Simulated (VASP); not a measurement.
# Rh (Cmcm) in VASP: a series of runs, part 2 of 2

VASP 6.6.1.

## 3. Single point, PBEsol

INCAR

```
  ALGO = Fast
  EDIFF = 1E-6
  ENCUT = 520
  GGA = PS
  ISIF = 2
  ISMEAR = 0
  LASPH = True
  LCHARG = False
  LREAL = False
  LWAVE = False
  NBANDS = 38
  NELM = 80
  PREC = Accurate
  SIGMA = 0.15
```

KPOINTS

```
k-points
0
Gamma
  18 18 6
```

POSCAR

```
Rh
1.0
    2.9209141913      0.0000000000      0.0000000000
   -1.4604570956      2.3595102260      0.0000000000
    0.0000000000      0.0000000000      7.7674847597
Rh
4
Direct
    0.0000000000      0.0000000000      0.0000000000
    0.3333333333      0.6666666667      0.2500000000
    0.0000000000      0.0000000000      0.5000000000
    0.6666666667      0.3333333333      0.7500000000
```

Potentials or basis: VASP PAW PBE potentials, release 64 (Rh_pv).

Started as:

```
cat potpaw_PBE.64/Rh_pv/POTCAR > POTCAR
mpirun -np 1 vasp_std > vasp.out
```

OUTCAR:

```text
EDIFF = 1E-6
   ENCUT = 520
   GGA = PS
   ISIF = 2
   ISMEAR = 0
   LASPH = True
   LREAL = False
   NELM = 80
   PREC = Accurate

 ion  position               nearest neighbor table
   1  0.000  0.000  0.000-   2 2.50   4 2.50   4 2.55   2 2.55   4 2.55   2 2.55
   2  0.333  0.667  0.250-   1 2.50   3 2.50   1 2.55   3 2.55   1 2.55   3 2.55
   3  0.000  0.000  0.500-   2 2.50   4 2.50   4 2.55   2 2.55   4 2.55   2 2.55
   4  0.667  0.333  0.750-   1 2.50   3 2.50   1 2.55   3 2.55   1 2.55   3 2.55

  Warning from LATTYP: Monoclinic adjustment (A1->A3, A2->A1, A3->A2)!
  LATTYP: Found a base centered orthorhombic cell.
 ALAT       =     2.9209141913
 B/A-ratio  =     1.6155970847
 C/A-ratio  =     2.6592649599

  Lattice vectors:

 A1 = (   1.4604570956,  -2.3595102260,   0.0000000000)
 A2 = (   1.4604570957,   2.3595102260,   0.0000000000)
 A3 = (   0.0000000000,   0.0000000000,   7.7674847597)

Analysis of symmetry for initial positions (statically):
=====================================================================
 Subroutine PRICEL returns:
 Original cell was already a primitive cell.

 Routine SETGRP: Setting up the symmetry group for a
 base centered orthorhombic supercell.

 Subroutine GETGRP returns: Found  8 space group operations
 (whereof  4 operations were pure point group operations)
 out of a pool of  8 trial point group operations.

The static configuration has the point symmetry C_2h.
 The point group associated with its full space group is D_2h.

Analysis of symmetry for dynamics (positions and initial velocities):
=====================================================================
 Subroutine PRICEL returns:
 Original cell was already a primitive cell.

 Routine SETGRP: Setting up the symmetry group for a
 base centered orthorhombic supercell.

 Subroutine GETGRP returns: Found  8 space group operations
 (whereof  4 operations were pure point group operations)
[... 127 lines left out ...]
     AMIX_MAG =   1.60;   BMIX_MAG =  1.00
  volume/ion in A,a.u.               =      13.38        90.31
  Fermi-wavevector in a.u.,A,eV,Ry     =   1.700532  3.213540 39.345466  2.891810
  Thomas-Fermi vector in A             =   2.780650
   LORBIT       =      0    0 simple, 1 ext, 2 COOP (PROOUT), +10 PAW based schemes
   GGA     = PS    functional components
   LHFCALC =     F    Hartree Fock is set to
   AEXX    =    0.0000 exact exchange contribution
   IVDW    =     0    specifies the selected vdW correction
   LEPSILON=     F    determine dielectric tensor
   LRPA    =     F    only Hartree local field effects (RPA)
 non-spin polarized calculation
 RMM-DIIS sequential band-by-band and
 Gauss-broadening in eV      SIGMA  =   0.15
  energy-cutoff  :      520.00
  volume of cell :       53.53
 maximum number of plane-waves:      1462
 NGX is ok and might be reduce to    24

 number of electron      60.0000021 magnetization

 Free energy of the ion-electron system (eV)
  ---------------------------------------------------
  ext. energy  EPLUGINS =         0.00000000
  ---------------------------------------------------
  free energy    TOTEN  =       -31.37625117 eV

  energy without entropy =      -31.30349979  energy(sigma->0) =      -31.33987548

 E-fermi :  12.2830     XC(G=0): -14.3607

 val. band max:       12.2825355392   @ k =   0.3333   0.1667   0.3333
 cond. band min:      12.2832354153   @ k =   0.0000   0.1111   0.0000
 fundamental gap:      0.0006998761
 Fermi energy:        12.2829860413

 k-point     1 :       0.0000    0.0000    0.0000
  band No.  band energies     occupation
      1     -35.1714      2.00000
      2     -34.6515      2.00000
      3     -34.6048      2.00000
      4     -34.3187      2.00000
      5     -34.2997      2.00000
      6     -34.2235      2.00000
[... 973 lines left out ...]
     37      23.4037      0.00000
     38      24.0894      0.00000

 [... further k-points ...]

------------------------ aborting loop because EDIFF is reached ----------------------------------------

  FORCE on cell =-STRESS in cart. coord.  units (eV):
  Direction    XX          YY          ZZ          XY          YZ          ZX
  --------------------------------------------------------------------------------------
  -------------------------------------------------------------------------------------
  Total       -1.8723449      0.1979074     15.2858845      0.0000000      0.0000000      0.0000000
  in kB      -56.0370636      5.9231329    457.4883971      0.0000000      0.0000000      0.0000000
  external PRESSURE =     135.7914888 kB  Pullay stress =       0.0000000 kB

 VOLUME and BASIS-vectors are now :
 -----------------------------------------------------------------------------
  energy-cutoff  :      520.00
  volume of cell :       53.53
      direct lattice vectors                 reciprocal lattice vectors
     2.920914191  0.000000000  0.000000000     0.342358568  0.211908384  0.000000000
    -1.460457096  2.359510226  0.000000000     0.000000000  0.423816769  0.000000000
     0.000000000  0.000000000  7.767484760     0.000000000  0.000000000  0.128741804

 POSITION                                       TOTAL-FORCE (eV/Angst)
 -----------------------------------------------------------------------------------
      0.00000      0.00000      0.00000         0.000000      0.000000      0.000000
     -0.00000      1.57301      1.94187         0.000000      0.445547      0.000000
      0.00000      0.00000      3.88374         0.000000      0.000000      0.000000
      1.46046      0.78650      5.82561        -0.000000     -0.445547      0.000000
 -----------------------------------------------------------------------------------
    total drift:                               -0.000000      0.000000     -0.000000

  FREE ENERGIE OF THE ION-ELECTRON SYSTEM (eV)
  ---------------------------------------------------
  free  energy   TOTEN  =       -31.3762511672 eV

  energy  without entropy=      -31.3034997880  energy(sigma->0) =      -31.33987548
```

OSZICAR:

```text
N       E                     dE             d eps       ncg     rms          rms(c)
DAV:   1     0.775087509713E+03    0.77509E+03   -0.36554E+04 28104   0.184E+03
DAV:   2    -0.776323997991E+01   -0.78285E+03   -0.76077E+03 28906   0.577E+02
DAV:   3    -0.333459998415E+02   -0.25583E+02   -0.24904E+02 30742   0.114E+02
DAV:   4    -0.335962935655E+02   -0.25029E+00   -0.25008E+00 30642   0.114E+01
DAV:   5    -0.336005612612E+02   -0.42677E-02   -0.42676E-02 31030   0.150E+00    0.248E+01
RMM:   6    -0.314769501854E+02    0.21236E+01   -0.59666E+00 27845   0.164E+01    0.900E+00
RMM:   7    -0.315597739371E+02   -0.82824E-01   -0.79230E-01 28436   0.478E+00    0.514E+00
RMM:   8    -0.313966919083E+02    0.16308E+00   -0.28336E-01 28192   0.322E+00    0.273E+00
RMM:   9    -0.313779396061E+02    0.18752E-01   -0.57875E-02 29079   0.187E+00    0.626E-01
RMM:  10    -0.313761731529E+02    0.17665E-02   -0.54940E-03 30281   0.542E-01    0.677E-02
RMM:  11    -0.313762447048E+02   -0.71552E-04   -0.63519E-04 32987   0.171E-01    0.217E-02
RMM:  12    -0.313762495288E+02   -0.48240E-05   -0.10923E-04 36117   0.660E-02    0.144E-02
RMM:  13    -0.313762509434E+02   -0.14146E-05   -0.21612E-05 35001   0.321E-02    0.423E-03
RMM:  14    -0.313762511672E+02   -0.22377E-06   -0.40925E-06 22285   0.170E-02
   1 F= -.31376251E+02 E0= -.31339875E+02  d E =-.727514E-01
```

It took 9.8 min on 1 thread of Intel Xeon Platinum 8488C (Sapphire Rapids), shared host; peak memory 0.57 GiB.

What came out:

| Quantity | Value |
| --- | --- |
| Free energy | -31.3763 eV |
| Pressure | 13.6 GPa |
| Largest force | 0.446 eV/Å |
| Band gap on the k mesh | zero (bands 30 and 31 overlap by 2.16 eV) |

Forces in eV/Å, atoms in the order of the input:
```
Rh   0.000  0.000  0.000
Rh   0.000  0.446  0.000
Rh   0.000  0.000  0.000
Rh   0.000 -0.446  0.000
```

Stress tensor (GPa, compression positive):
```
-5.60  0.00  0.00
 0.00  0.59  0.00
 0.00  0.00 45.75
```

Caveat: the cell differs from its parent crystal (strain +e along x and -e along y +0.0367, strain +e along z and -e/2 along x and y -0.1100); the stress differs along the axes, from -6 to 46 GPa; the PAW data sets were made with another functional, which shifts forces and pressure a little.
